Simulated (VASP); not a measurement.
# WSe2 in VASP: single point with r2SCAN+rVV10

Aim: the single point of WSe2 with r2SCAN+rVV10.

Program: VASP 6.6.1. These are calculated values, not measurements. Logs are shortened: lines on timing, memory, paths and dates and some standing lists are left out, and cuts for length are marked.

**1. The cell of the first run**

The cell holds a slab with vacuum, 3 atoms: a = 3.238 Å, b = 3.238 Å, c = 21.560 Å, α = 90.00°, β = 90.00°, γ = 120.00°.

**2. Single point, r2SCAN+rVV10**

Contents of POSCAR:

```
WSe2
1.0
    3.2384901251      0.0000000000      0.0000000000
   -1.6192450626      2.8046147182      0.0000000000
    0.0000000000      0.0000000000     21.5600000000
Se W
2 1
Direct
    0.6666666667      0.3333333333      0.3382362380
    0.6666666667      0.3333333333      0.4947789712
    0.3333333333      0.6666666667      0.4164646443
```

Contents of INCAR.step1:

```
PREC = Accurate
ENCUT = 440
ISMEAR = 0
SIGMA = 0.04
LREAL = F
LASPH = T
NELM = 120
LDIPOL = T
IDIPOL = 3
DIPOL = 0.5 0.5 0.416
NBANDS = 20
GGA = PE
ALGO = Normal
EDIFF = 1E-5
LWAVE = T
LCHARG = F
GGA_COMPAT = F
NELMDL = -8
```

Contents of INCAR.step2:

```
PREC = Accurate
ENCUT = 440
EDIFF = 1E-6
ISMEAR = 0
SIGMA = 0.04
LREAL = F
LASPH = T
NELM = 120
ALGO = Normal
ISIF = 2
LWAVE = F
LCHARG = F
LDIPOL = T
IDIPOL = 3
DIPOL = 0.5 0.5 0.416
METAGGA = R2SCAN
LMIXTAU = T
LUSE_VDW = T
IVDW_NL = 2
BPARAM = 11.95
CPARAM = 0.0093
NBANDS = 20
ISTART = 1
GGA_COMPAT = F
```

Contents of KPOINTS:

```
Automatic mesh
0
Gamma
  12 12 1
```

Potentials or basis: VASP PAW PBE potentials, release 64 (Se, W_sv).

Launch:

```sh
$ cat potpaw_PBE.64/Se/POTCAR potpaw_PBE.64/W_sv/POTCAR > POTCAR
$ cp INCAR.step1 INCAR
$ mpirun -np 1 vasp_std > vasp.out
$ cp INCAR.step2 INCAR
$ mpirun -np 1 vasp_std > vasp.out
```

OUTCAR:

```text
PREC = Accurate
   ENCUT = 440
   EDIFF = 1E-6
   ISMEAR = 0
   LREAL = F
   LASPH = T
   NELM = 120
   ISIF = 2
   METAGGA = R2SCAN
   IVDW_NL = 2
   BPARAM = 11.95
   ISTART = 1

 ion  position               nearest neighbor table
   1  0.667  0.333  0.338-   3 2.52   3 2.52   3 2.52
   2  0.667  0.333  0.495-   3 2.52   3 2.52   3 2.52
   3  0.333  0.667  0.416-   1 2.52   1 2.52   1 2.52   2 2.52   2 2.52   2 2.52

  LATTYP: Found a hexagonal cell.
 ALAT       =     3.2384901251
 C/A-ratio  =     6.6574234187

  Lattice vectors:

 A1 = (   3.2384901251,   0.0000000000,   0.0000000000)
 A2 = (  -1.6192450626,   2.8046147182,   0.0000000000)
 A3 = (   0.0000000000,   0.0000000000,  21.5600000000)

Analysis of symmetry for initial positions (statically):
=====================================================================
 Subroutine PRICEL returns:
 Original cell was already a primitive cell.

 Routine SETGRP: Setting up the symmetry group for a
 hexagonal supercell.

 Subroutine GETGRP returns: Found  6 space group operations
 (whereof  6 operations were pure point group operations)
 out of a pool of 24 trial point group operations.

The static configuration has the point symmetry C_3v.

Analysis of symmetry for dynamics (positions and initial velocities):
=====================================================================
 Subroutine PRICEL returns:
 Original cell was already a primitive cell.

 Routine SETGRP: Setting up the symmetry group for a
 hexagonal supercell.

 Subroutine GETGRP returns: Found  6 space group operations
 (whereof  6 operations were pure point group operations)
 out of a pool of 24 trial point group operations.

The dynamic configuration has the point symmetry C_3v.

 Subroutine INISYM returns: Found  6 space group operations
 (whereof  6 operations are pure point group operations),
 and found     1 'primitive' translations

----------------------------------------------------------------------------------------

                                     Primitive cell

  volume of cell :     195.8234

  direct lattice vectors                    reciprocal lattice vectors
     3.238490125  0.000000000  0.000000000     0.308785873  0.178277607  0.000000000
    -1.619245063  2.804614718  0.000000000     0.000000000  0.356555214  0.000000000
     0.000000000  0.000000000 21.560000000     0.000000000  0.000000000  0.046382189

  length of vectors
     3.238490125  3.238490125 21.560000000     0.356555214  0.356555214  0.046382189

  position of ions in fractional coordinates (direct lattice)
     0.666666667  0.333333333  0.338236238
     0.666666667  0.333333333  0.494778971
     0.333333333  0.666666667  0.416464644

  ion indices of the primitive-cell ions
   primitive index   ion index
                 1           1
                 2           2
                 3           3

----------------------------------------------------------------------------------------

 KPOINTS: Automatic mesh

Automatic generation of k-mesh.
 Grid dimensions read from file:
 generate k-points for:   12   12    1

 Generating k-lattice:

  Cartesian coordinates                     Fractional coordinates (reciprocal lattice)
     0.025732156  0.014856467  0.000000000     0.083333333  0.000000000  0.000000000
     0.000000000  0.029712934  0.000000000     0.000000000  0.083333333  0.000000000
     0.000000000  0.000000000  0.046382189     0.000000000  0.000000000  1.000000000

  Length of vectors
     0.029712934  0.029712934  0.046382189

  Shift w.r.t. Gamma in fractional coordinates (k-lattice)
     0.000000000  0.000000000  0.000000000

 Subroutine IBZKPT returns following result:
 ===========================================

 Found     19 irreducible k-points:

 Following reciprocal coordinates:
            Coordinates               Weight
  0.000000  0.000000  0.000000      1.000000
  0.083333 -0.000000  0.000000      6.000000
  0.166667 -0.000000  0.000000      6.000000
  0.250000  0.000000  0.000000      6.000000
  0.333333  0.000000  0.000000      6.000000
  0.416667 -0.000000  0.000000      6.000000
[... 11 lines left out ...]
  0.333333  0.250000  0.000000     12.000000
  0.333333  0.333333  0.000000      2.000000
   k-points           NKPTS =     19   k-points in BZ     NKDIM =     19   number of bands    NBANDS=     20
   number of dos      NEDOS =    301   number of ions     NIONS =      3
   total plane-waves  NPLWV =  86400
   dimension x,y,z NGX =    24 NGY =   24 NGZ =  150
   dimension x,y,z NGXF=    48 NGYF=   48 NGZF=  300
   ions per type =               2   1
   NGX,Y,Z   is equivalent  to a cutoff of  12.32, 12.32, 11.57 a.u.
   NGXF,Y,Z  is equivalent  to a cutoff of  24.64, 24.64, 23.13 a.u.
 SYSTEM =  unknown system
   PREC   = accura    normal or accurate (medium, high low for compatibility)
   ISTART =      1    job   : 0-new  1-cont  2-samecut
   ICHARG =      0    charge: 1-file 2-atom 10-const
   ISPIN  =      1    spin polarized calculation?
   LNONCOLLINEAR =      F non collinear calculations
   LSORBIT =      F    spin-orbit coupling
   LASPH  =      T    aspherical Exc in radial PAW
   ENCUT  =  440.0 eV  32.34 Ry    5.69 a.u.   5.54  5.54 36.87*2*pi/ulx,y,z
   NELM   =    120;   NELMIN=  2; NELMDL=  0     # of ELM steps
   EDIFF  = 0.1E-05   stopping-criterion for ELM
   LREAL  =      F    real-space projection
   EDIFFG = 0.1E-04   stopping-criterion for IOM
   NSW    =      0    number of steps for IOM
   IBRION =     -1    ionic relax: 0-MD 1-quasi-New 2-CG
   NFREE  =      0    steps in history (QN), initial steepest desc. (CG)
   ISIF   =      2    stress and relaxation
   ISYM   =      2    0-nonsym 1-usesym 2-fastsym
   POTIM  = 0.5000    time-step for ionic-motion
   TEBEG  =    0.0;   TEEND  =   0.0 temperature during run
   PSTRESS=    0.0 pullay stress
   NELECT =      26.0000    total number of electrons
   NUPDOWN=      -1.0000    fix difference up-down
   EMIN   =  10.00;   EMAX   =-10.00  energy-range for DOS
   EFERMI =   0.00;   METHOD = LEGACY
   ISMEAR =     0;   SIGMA  =   0.04  broadening in eV -4-tet -1-fermi 0-gaus
   EFERMI_NEDOS =   21; number of points for ismear=-14 and -15
   IALGO  =     38    algorithm
   IMIX   =      4    mixing-type and parameters
     AMIX     =   0.40;   BMIX     =  1.00
     AMIX_MAG =   1.60;   BMIX_MAG =  1.00
  volume/ion in A,a.u.               =      65.27       440.49
  Fermi-wavevector in a.u.,A,eV,Ry     =   0.835176  1.578253  9.490311  0.697518
  Thomas-Fermi vector in A             =   1.948690
   LORBIT       =      0    0 simple, 1 ext, 2 COOP (PROOUT), +10 PAW based schemes
   METAGGA = R2SCAN    functional components
   LHFCALC =     F    Hartree Fock is set to
   AEXX    =    0.0000 exact exchange contribution
   IVDW_NL    =     2    kernel type
   BPARAM     =11.9500
   IVDW    =     0    specifies the selected vdW correction
   LEPSILON=     F    determine dielectric tensor
   LRPA    =     F    only Hartree local field effects (RPA)
 non-spin polarized calculation
 Gauss-broadening in eV      SIGMA  =   0.04
  energy-cutoff  :      440.00
  volume of cell :      195.82
 maximum number of plane-waves:      4173
 NGX is ok and might be reduce to    24
   NGX = 11   NGY = 11   NGZ = 73

 number of electron      26.0000004 magnetization

 dipolmoment           0.000000      0.000000     -0.000073 electrons x Angstroem

 Free energy of the ion-electron system (eV)
  ---------------------------------------------------
  ext. energy  EPLUGINS =         0.00000000
  ---------------------------------------------------
  free energy    TOTEN  =       -81.02593041 eV

  energy without entropy =      -81.02593041  energy(sigma->0) =      -81.02593041

 E-fermi :  -1.6625     XC(G=0):  -3.8564

 val. band max:       -1.8425732857   @ k =   0.3333   0.3333   0.0000
 cond. band min:      -0.0627740415   @ k =   0.1667   0.1667   0.0000
 fundamental gap:      1.7797992442
 Fermi energy:        -1.6624779545

 k-point     1 :       0.0000    0.0000    0.0000
  band No.  band energies     occupation
      1     -77.7472      2.00000
      2     -41.3839      2.00000
      3     -41.1989      2.00000
      4     -41.1989      2.00000
      5     -17.4730      2.00000
      6     -16.1314      2.00000
[... 12 lines left out ...]
     19       3.3900      0.00000
     20       3.7713      0.00000

 k-point     2 :       0.0833   -0.0000    0.0000
  band No.  band energies     occupation
      1     -77.7462      2.00000
      2     -41.3799      2.00000
      3     -41.2191      2.00000
      4     -41.2036      2.00000
      5     -17.3559      2.00000
      6     -16.0712      2.00000
[... 12 lines left out ...]
     19       3.5330      0.00000
     20       3.9921      0.00000

 k-point     3 :       0.1667   -0.0000    0.0000
  band No.  band energies     occupation
      1     -77.7434      2.00000
      2     -41.3692      2.00000
      3     -41.2738      2.00000
      4     -41.2164      2.00000
      5     -17.0194      2.00000
      6     -15.8989      2.00000
[... 12 lines left out ...]
     19       3.9428      0.00000
     20       4.4316      0.00000

 k-point     4 :       0.2500    0.0000    0.0000
  band No.  band energies     occupation
      1     -77.7397      2.00000
      2     -41.3545      2.00000
      3     -41.3478      2.00000
      4     -41.2338      2.00000
      5     -16.5107      2.00000
      6     -15.6408      2.00000
[... 12 lines left out ...]
     19       4.5816      0.00000
     20       5.0177      0.00000

 k-point     5 :       0.3333    0.0000    0.0000
  band No.  band energies     occupation
      1     -77.7359      2.00000
      2     -41.4209      2.00000
      3     -41.3398      2.00000
      4     -41.2511      2.00000
      5     -15.9201      2.00000
      6     -15.3493      2.00000
[... 12 lines left out ...]
     19       5.3032      0.00000
     20       5.3234      0.00000

 k-point     6 :       0.4167   -0.0000    0.0000
  band No.  band energies     occupation
      1     -77.7332      2.00000
      2     -41.4738      2.00000
      3     -41.3290      2.00000
      4     -41.2638      2.00000
      5     -15.4060      2.00000
      6     -15.1075      2.00000
[... 12 lines left out ...]
     19       5.6054      0.00000
     20       5.6871      0.00000

 k-point     7 :       0.5000    0.0000    0.0000
  band No.  band energies     occupation
      1     -77.7322      2.00000
      2     -41.4931      2.00000
      3     -41.3250      2.00000
      4     -41.2684      2.00000
      5     -15.1917      2.00000
      6     -15.0114      2.00000
[... 12 lines left out ...]
     19       5.7871      0.00000
     20       5.8838      0.00000
[... 162 lines left out ...]
 k-point    15 :       0.3333    0.1667    0.0000
  band No.  band energies     occupation
      1     -77.7322      2.00000
      2     -41.4562      2.00000
      3     -41.3250      2.00000
      4     -41.3065      2.00000
      5     -15.2286      2.00000
      6     -15.0060      2.00000
[... 12 lines left out ...]
     19       6.2793      0.00000
     20       6.5438      0.00000

 k-point    16 :       0.4167    0.1667    0.0000
  band No.  band energies     occupation
      1     -77.7313      2.00000
      2     -41.4690      2.00000
      3     -41.3216      2.00000
      4     -41.3145      2.00000
      5     -15.0399      2.00000
      6     -14.9175      2.00000
[... 12 lines left out ...]
     19       6.6848      0.00000
     20       7.0365      0.00000

 k-point    17 :       0.2500    0.2500    0.0000
  band No.  band energies     occupation
      1     -77.7322      2.00000
      2     -41.4387      2.00000
      3     -41.3250      2.00000
      4     -41.3244      2.00000
      5     -15.2406      2.00000
      6     -15.0042      2.00000
[... 12 lines left out ...]
     19       6.0889      0.00000
     20       6.5567      0.00000

 k-point    18 :       0.3333    0.2500    0.0000
  band No.  band energies     occupation
      1     -77.7308      2.00000
      2     -41.4422      2.00000
      3     -41.3541      2.00000
      4     -41.3196      2.00000
      5     -14.9517      2.00000
      6     -14.8609      2.00000
[... 12 lines left out ...]
     19       5.7827      0.00000
     20       7.1728      0.00000

 k-point    19 :       0.3333    0.3333    0.0000
  band No.  band energies     occupation
      1     -77.7303      2.00000
      2     -41.4183      2.00000
      3     -41.3903      2.00000
      4     -41.3177      2.00000
      5     -14.8474      2.00000
      6     -14.8044      2.00000
[... 12 lines left out ...]
     19       5.1444      0.00000
     20       7.4302      0.00000

------------------------ aborting loop because EDIFF is reached ----------------------------------------

 vacuum level on the upper side and lower side of the slab       (xc-potential included)         0.058         0.058

  FORCE on cell =-STRESS in cart. coord.  units (eV):
  Direction    XX          YY          ZZ          XY          YZ          ZX
  --------------------------------------------------------------------------------------
  -------------------------------------------------------------------------------------
  Total        2.0219964      2.0219964      0.2166804     -0.0000000      0.0000000      0.0000000
  in kB       16.5434628     16.5434628      1.7728242     -0.0000000      0.0000000      0.0000000
  external PRESSURE =      11.6199166 kB  Pullay stress =       0.0000000 kB

 VOLUME and BASIS-vectors are now :
 -----------------------------------------------------------------------------
  energy-cutoff  :      440.00
  volume of cell :      195.82
      direct lattice vectors                 reciprocal lattice vectors
     3.238490125  0.000000000  0.000000000     0.308785873  0.178277607  0.000000000
    -1.619245063  2.804614718  0.000000000     0.000000000  0.356555214  0.000000000
     0.000000000  0.000000000 21.560000000     0.000000000  0.000000000  0.046382189

 POSITION                                       TOTAL-FORCE (eV/Angst)
 -----------------------------------------------------------------------------------
      1.61925      0.93487      7.29237        -0.000000      0.000000     -0.086168
      1.61925      0.93487     10.66743         0.000000      0.000000      0.057173
     -0.00000      1.86974      8.97898        -0.000000     -0.000000      0.028995
 -----------------------------------------------------------------------------------
    total drift:                                0.000000     -0.000000     -0.000111

  FREE ENERGIE OF THE ION-ELECTRON SYSTEM (eV)
  ---------------------------------------------------
  free  energy   TOTEN  =       -81.0259304113 eV

  energy  without entropy=      -81.0259304113  energy(sigma->0) =      -81.02593041

 vacuum level on the upper side and lower side of the slab         3.492         3.491
```

Wall time 8 min (1 thread of Intel Xeon 8481C, shared host); peak memory 0.64 GiB.

Results:

```
Free energy            : -81.0259 eV
Largest force          : 0.086 eV/Å
Band gap on the k mesh : 1.78 eV (least direct gap 1.97 eV)
```

Forces on the atoms (eV/Å):
```
Se   0.000  0.000 -0.086
Se   0.000  0.000  0.057
W    0.000  0.000  0.029
```

Caveat: the PAW data sets were made with another functional, which shifts forces and pressure a little; spin-orbit coupling is left out, which moves the levels of the heavy elements.
